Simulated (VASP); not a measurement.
# BN (P6_3mc) in VASP: phonons with PBE+D3(BJ)

Aim: the phonons of BN with PBE+D3(BJ).

All numbers are computed with VASP 6.6.1; they aren't measurements. Logs are shortened: lines on timing, memory, paths and dates and some standing lists are left out, and cuts for length are marked.

## 1. The cell of the first run

It takes space group P6_3mc (No. 186, hexagonal). Conventional cell: a = 2.501 Å, b = 2.501 Å, c = 4.138 Å, α = 90.00°, β = 90.00°, γ = 120.00°. B (site symmetry 3m) has 4 N at 1.53 to 1.55 Å within 2.0 Å. N (site symmetry 3m) has 4 B at 1.53 to 1.55 Å within 2.0 Å.

## 2. Phonons, PBE+D3(BJ)

Input file INCAR:

```
ALGO = Normal ; EDIFF = 1E-8
ENCUT = 600 ; GGA = PE
GGA_COMPAT = F ; IBRION = 6
ISIF = 2 ; ISMEAR = 0
IVDW = 12 ; LASPH = T
LCHARG = T ; LREAL = F
LWAVE = F ; NELM = 120
NFREE = 2 ; NSW = 1
POTIM = 0.015 ; PREC = Accurate
SIGMA = 0.01
```

Input file KPOINTS:

```
k-points
0
Gamma
  8 8 5
```

Input file POSCAR:

```
BN
1.0
    2.5009260504      0.0000000000      0.0000000000
   -1.2504630252      2.1658654926      0.0000000000
    0.0000000000      0.0000000000      4.1376529905
B N
2 2
Direct
    0.6666666667      0.3333333333      0.0004209398
    0.3333333333      0.6666666667      0.5004209398
    0.6666666667      0.3333333333      0.3745790602
    0.3333333333      0.6666666667      0.8745790602
```

Potentials or basis: VASP PAW PBE potentials, release 64 (B, N).

On the command line:

```
> cat potpaw_PBE.64/B/POTCAR potpaw_PBE.64/N/POTCAR > POTCAR
> mpirun -np 1 vasp_std > vasp.out
```

OUTCAR:

```text
EDIFF = 1E-8
   ENCUT = 600
   GGA = PE
   IBRION = 6
   ISIF = 2
   ISMEAR = 0
   IVDW = 12
   LASPH = T
   LREAL = F
   NELM = 120
   NFREE = 2
   NSW = 1
   POTIM = 0.015
   PREC = Accurate
 IVDW          = 12

 ion  position               nearest neighbor table
   1  0.667  0.333  0.000-   4 1.53   4 1.53   4 1.53   3 1.55
   2  0.333  0.667  0.500-   3 1.53   3 1.53   3 1.53   4 1.55
   3  0.667  0.333  0.375-   2 1.53   2 1.53   2 1.53   1 1.55
   4  0.333  0.667  0.875-   1 1.53   1 1.53   1 1.53   2 1.55

  LATTYP: Found a hexagonal cell.
 ALAT       =     2.5009260504
 C/A-ratio  =     1.6544483552

  Lattice vectors:

 A1 = (   2.5009260504,   0.0000000000,   0.0000000000)
 A2 = (  -1.2504630252,   2.1658654926,   0.0000000000)
 A3 = (   0.0000000000,   0.0000000000,   4.1376529905)

Analysis of symmetry for initial positions (statically):
=====================================================================
 Subroutine PRICEL returns:
 Original cell was already a primitive cell.

 Routine SETGRP: Setting up the symmetry group for a
 hexagonal supercell.

 Subroutine GETGRP returns: Found 12 space group operations
 (whereof  6 operations were pure point group operations)
 out of a pool of 24 trial point group operations.

The static configuration has the point symmetry C_3v.
 The point group associated with its full space group is C_6v.

Analysis of symmetry for dynamics (positions and initial velocities):
=====================================================================
 Subroutine PRICEL returns:
 Original cell was already a primitive cell.

 Routine SETGRP: Setting up the symmetry group for a
 hexagonal supercell.

 Subroutine GETGRP returns: Found 12 space group operations
 (whereof  6 operations were pure point group operations)
 out of a pool of 24 trial point group operations.

The dynamic configuration has the point symmetry C_3v.
 The point group associated with its full space group is C_6v.

 Subroutine INISYM returns: Found 12 space group operations
 (whereof  6 operations are pure point group operations),
 and found     1 'primitive' translations

----------------------------------------------------------------------------------------

                                     Primitive cell

  volume of cell :      22.4123

  direct lattice vectors                    reciprocal lattice vectors
     2.500926050  0.000000000  0.000000000     0.399851887  0.230854594  0.000000000
    -1.250463025  2.165865493  0.000000000     0.000000000  0.461709189  0.000000000
     0.000000000  0.000000000  4.137652991     0.000000000  0.000000000  0.241682906

  length of vectors
     2.500926050  2.500926050  4.137652991     0.461709189  0.461709189  0.241682906

  position of ions in fractional coordinates (direct lattice)
     0.666666667  0.333333333  0.000420940
     0.333333333  0.666666667  0.500420940
     0.666666667  0.333333333  0.374579060
     0.333333333  0.666666667  0.874579060

  ion indices of the primitive-cell ions
   primitive index   ion index
                 1           1
                 2           2
                 3           3
                 4           4

----------------------------------------------------------------------------------------

 KPOINTS: k-points

Automatic generation of k-mesh.
 Grid dimensions read from file:
 generate k-points for:    8    8    5

 Generating k-lattice:

  Cartesian coordinates                     Fractional coordinates (reciprocal lattice)
     0.049981486  0.028856824  0.000000000     0.125000000  0.000000000  0.000000000
     0.000000000  0.057713649  0.000000000     0.000000000  0.125000000  0.000000000
     0.000000000  0.000000000  0.048336581     0.000000000  0.000000000  0.200000000

  Length of vectors
     0.057713649  0.057713649  0.048336581

  Shift w.r.t. Gamma in fractional coordinates (k-lattice)
     0.000000000  0.000000000  0.000000000

 Subroutine IBZKPT returns following result:
 ===========================================

 Found     30 irreducible k-points:

 Following reciprocal coordinates:
            Coordinates               Weight
  0.000000  0.000000  0.000000      1.000000
  0.125000  0.000000  0.000000      6.000000
  0.250000  0.000000  0.000000      6.000000
  0.375000  0.000000  0.000000      6.000000
  0.500000  0.000000  0.000000      3.000000
  0.125000  0.125000  0.000000      6.000000
[... 16 lines left out ...]
  0.250000  0.000000  0.400000     12.000000
  0.375000  0.000000  0.400000     12.000000
 [... further k-points ...]
   k-points           NKPTS =     30   k-points in BZ     NKDIM =     30   number of bands    NBANDS=     12
   number of dos      NEDOS =    301   number of ions     NIONS =      4
   total plane-waves  NPLWV =  14400
   dimension x,y,z NGX =    20 NGY =   20 NGZ =   36
   dimension x,y,z NGXF=    40 NGYF=   40 NGZF=   72
   ions per type =               2   2
   NGX,Y,Z   is equivalent  to a cutoff of  13.29, 13.29, 14.46 a.u.
   NGXF,Y,Z  is equivalent  to a cutoff of  26.59, 26.59, 28.93 a.u.
 SYSTEM =  unknown system
   PREC   = accura    normal or accurate (medium, high low for compatibility)
   ISTART =      0    job   : 0-new  1-cont  2-samecut
   ICHARG =      2    charge: 1-file 2-atom 10-const
   ISPIN  =      1    spin polarized calculation?
   LNONCOLLINEAR =      F non collinear calculations
   LSORBIT =      F    spin-orbit coupling
   LASPH  =      T    aspherical Exc in radial PAW
   ENCUT  =  600.0 eV  44.10 Ry    6.64 a.u.   4.99  4.99  8.26*2*pi/ulx,y,z
   NELM   =    120;   NELMIN=  2; NELMDL= -5     # of ELM steps
   EDIFF  = 0.1E-07   stopping-criterion for ELM
   LREAL  =      F    real-space projection
   EDIFFG = 0.1E-06   stopping-criterion for IOM
   NSW    =     85    number of steps for IOM
   IBRION =      6    ionic relax: 0-MD 1-quasi-New 2-CG
   NFREE  =      2    steps in history (QN), initial steepest desc. (CG)
   ISIF   =      2    stress and relaxation
   ISYM   =      2    0-nonsym 1-usesym 2-fastsym
   POTIM  = 0.0150    time-step for ionic-motion
   TEBEG  =    0.0;   TEEND  =   0.0 temperature during run
   PSTRESS=    0.0 pullay stress
   NELECT =      16.0000    total number of electrons
   NUPDOWN=      -1.0000    fix difference up-down
   EMIN   =  10.00;   EMAX   =-10.00  energy-range for DOS
   EFERMI =   0.00;   METHOD = LEGACY
   ISMEAR =     0;   SIGMA  =   0.01  broadening in eV -4-tet -1-fermi 0-gaus
   EFERMI_NEDOS =   21; number of points for ismear=-14 and -15
   IALGO  =     38    algorithm
   IMIX   =      4    mixing-type and parameters
     AMIX     =   0.40;   BMIX     =  1.00
     AMIX_MAG =   1.60;   BMIX_MAG =  1.00
  volume/ion in A,a.u.               =       5.60        37.81
  Fermi-wavevector in a.u.,A,eV,Ry     =   1.463140  2.764935 29.127081  2.140780
  Thomas-Fermi vector in A             =   2.579271
   LORBIT       =      0    0 simple, 1 ext, 2 COOP (PROOUT), +10 PAW based schemes
   GGA     = PE    functional components
   LHFCALC =     F    Hartree Fock is set to
   AEXX    =    0.0000 exact exchange contribution
   IVDW    =    12    specifies the selected vdW correction
   LEPSILON=     F    determine dielectric tensor
   LRPA    =     F    only Hartree local field effects (RPA)
 finite differences with symmetry
 non-spin polarized calculation
 Gauss-broadening in eV      SIGMA  =   0.01
  energy-cutoff  :      600.00
  volume of cell :       22.41
 maximum number of plane-waves:       763
 NGX is ok and might be reduce to    20

--------------------------------------- Ionic step        1  -------------------------------------------

 number of electron      16.0000000 magnetization

 Free energy of the ion-electron system (eV)
  ---------------------------------------------------
  ext. energy  EPLUGINS =         0.00000000
  ---------------------------------------------------
  free energy    TOTEN  =       -34.71992974 eV

  energy without entropy =      -34.71992974  energy(sigma->0) =      -34.71992974

------------------------ aborting loop because EDIFF is reached ----------------------------------------

 Edisp (eV)   -0.88231

 E8    (eV) :    -0.2608
[... 327 lines left out ...]
--------------------------------------- Ionic step        9  -------------------------------------------

 number of electron      15.9999999 magnetization

 Free energy of the ion-electron system (eV)
  ---------------------------------------------------
  ext. energy  EPLUGINS =         0.00000000
  ---------------------------------------------------
  free energy    TOTEN  =       -34.71513928 eV

  energy without entropy =      -34.71513928  energy(sigma->0) =      -34.71513928

 E-fermi :   8.3275     XC(G=0): -13.0759

 val. band max:        8.2856156589   @ k =   0.0000   0.0000   0.0000
 cond. band min:      13.5711232280   @ k =   0.3750   0.2500   0.0000
 fundamental gap:      5.2855075691
 Fermi energy:         8.3274899230

 k-point     1 :       0.0000    0.0000    0.0000
  band No.  band energies     occupation
      1     -12.7959      2.00000
      2      -8.3962      2.00000
      3      -3.2214      2.00000
      4       6.0189      2.00000
      5       6.0189      2.00000
      6       7.8459      2.00000
      7       8.2856      2.00000
      8       8.2856      2.00000
      9      16.8074      0.00000
     10      16.8074      0.00000
     11      17.2276      0.00000
     12      18.4402      0.00000
[... 331 lines left out ...]
 k-point    24 :       0.3750    0.0000    0.4000
  band No.  band energies     occupation
      1      -8.9944      2.00000
      2      -8.0970      2.00000
      3      -1.1980      2.00000
      4      -0.3103      2.00000
      5       3.2211      2.00000
      6       4.1728      2.00000
      7       4.8662      2.00000
      8       5.0781      2.00000
      9      15.1348      0.00000
     10      15.7695      0.00000
     11      18.9321      0.00000
     12      19.9266      0.00000

 [... further k-points ...]

------------------------ aborting loop because EDIFF is reached ----------------------------------------

 Edisp (eV)   -0.88228

 E8    (eV) :    -0.2607
[... 27 lines left out ...]
  FREE ENERGIE OF THE ION-ELECTRON SYSTEM (eV)
  ---------------------------------------------------
  free  energy   TOTEN  =       -35.5974217876 eV

  energy  without entropy=      -35.5974217876  energy(sigma->0) =      -35.59742179

 INTERNAL STRAIN TENSORS FROM DISPLACED ATOMS
 ============================================

 INTERNAL STRAIN TENSOR FOR ION    1 for displacements in x,y,z  (eV/Angst):
          X           Y           Z          XY          YZ          ZX
  --------------------------------------------------------------------------------
  x     0.00000     0.00000     0.00000     4.75065     0.00000    -4.27902
  y     4.75065    -4.75065     0.00000    -0.00000    -4.27902     0.00000
  z    -2.92952    -2.92952     3.58500     0.00000     0.00000     0.00000

 INTERNAL STRAIN TENSOR FOR ION    4 for displacements in x,y,z  (eV/Angst):
          X           Y           Z          XY          YZ          ZX
  --------------------------------------------------------------------------------
  x     0.00000     0.00000     0.00000    -7.12892    -0.00000     4.28033
  y    -7.12892     7.12892    -0.00000     0.00000     4.28033     0.00000
  z     2.93037     2.93037    -3.58761     0.00000     0.00000     0.00000

 Eigenvectors and eigenvalues of the dynamical matrix
 ----------------------------------------------------

   1 f  =   34.722667 THz   218.168951 2PiTHz 1158.223501 cm-1   143.601348 meV
             X         Y         Z           dx          dy          dz
      1.250463  0.721955  0.001742    -0.000000    0.000000    0.649958
     -0.000000  1.443910  2.070568    -0.000000    0.000000   -0.649958
      1.250463  0.721955  1.549878     0.000000   -0.000000    0.278486
     -0.000000  1.443910  3.618705     0.000000   -0.000000   -0.278486
[... 50 lines left out ...]
   9 f  =   14.307739 THz    89.898178 2PiTHz  477.254814 cm-1    59.172029 meV
             X         Y         Z           dx          dy          dz
      1.250463  0.721955  0.001742     0.000017   -0.451644    0.000000
     -0.000000  1.443910  2.070568    -0.000017    0.451644    0.000000
      1.250463  0.721955  1.549878    -0.000020    0.544075    0.000000
     -0.000000  1.443910  3.618705     0.000020   -0.544075    0.000000

  10 f/i=    0.000641 THz     0.004030 2PiTHz    0.021395 cm-1     0.002653 meV
             X         Y         Z           dx          dy          dz
      1.250463  0.721955  0.001742     0.359447    0.297736   -0.000000
     -0.000000  1.443910  2.070568     0.359447    0.297736   -0.000000
      1.250463  0.721955  1.549878     0.409070    0.338841   -0.000000
     -0.000000  1.443910  3.618705     0.409070    0.338841   -0.000000

  11 f/i=    0.000641 THz     0.004030 2PiTHz    0.021395 cm-1     0.002653 meV
             X         Y         Z           dx          dy          dz
      1.250463  0.721955  0.001742    -0.297736    0.359447   -0.000000
     -0.000000  1.443910  2.070568    -0.297736    0.359447   -0.000000
      1.250463  0.721955  1.549878    -0.338841    0.409070   -0.000000
     -0.000000  1.443910  3.618705    -0.338841    0.409070   -0.000000

  12 f/i=    0.000821 THz     0.005158 2PiTHz    0.027381 cm-1     0.003395 meV
             X         Y         Z           dx          dy          dz
      1.250463  0.721955  0.001742     0.000000    0.000000    0.466766
     -0.000000  1.443910  2.070568     0.000000    0.000000    0.466766
      1.250463  0.721955  1.549878     0.000000    0.000000    0.531158
     -0.000000  1.443910  3.618705     0.000000    0.000000    0.531158

 ELASTIC MODULI CONTR FROM IONIC RELAXATION (kBar)
 Direction    XX          YY          ZZ          XY          YZ          ZX
 --------------------------------------------------------------------------------
 XX        -294.0299    202.6244     55.9410      0.0000      0.0000      0.0000
 YY         202.6244   -294.0299     55.9410     -0.0000     -0.0000     -0.0000
 ZZ          55.9410     55.9410    -68.4729     -0.0000     -0.0000      0.0000
 XY           0.0000     -0.0000     -0.0000   -248.3271      0.0000     -0.0000
 YZ           0.0000     -0.0000     -0.0000      0.0000    -92.4957     -0.0000
 ZX           0.0000     -0.0000      0.0000      0.0000     -0.0000    -92.4957
 --------------------------------------------------------------------------------
```

It took 2.9 min on 1 thread of Intel Xeon (Emerald Rapids), shared host; peak memory 0.22 GiB.

What came out:

| Item | Value |
| --- | --- |
| Highest phonon frequency at Γ, LO-TO splitting left out | 1158 cm⁻¹ |
| Dispersion energy per atom | -0.221 eV |

Phonon frequencies in cm⁻¹ (negative: imaginary):
| q point | frequencies |
| --- | --- |
| (0.000, 0.000, 0.000) | 0 0 0 477 477 1032 1032 1042 1094 1123 1123 1158 |

Caveat: the k points lie up to 0.36 Å⁻¹ apart; the cell stands under pressure or tension, which shifts response properties.
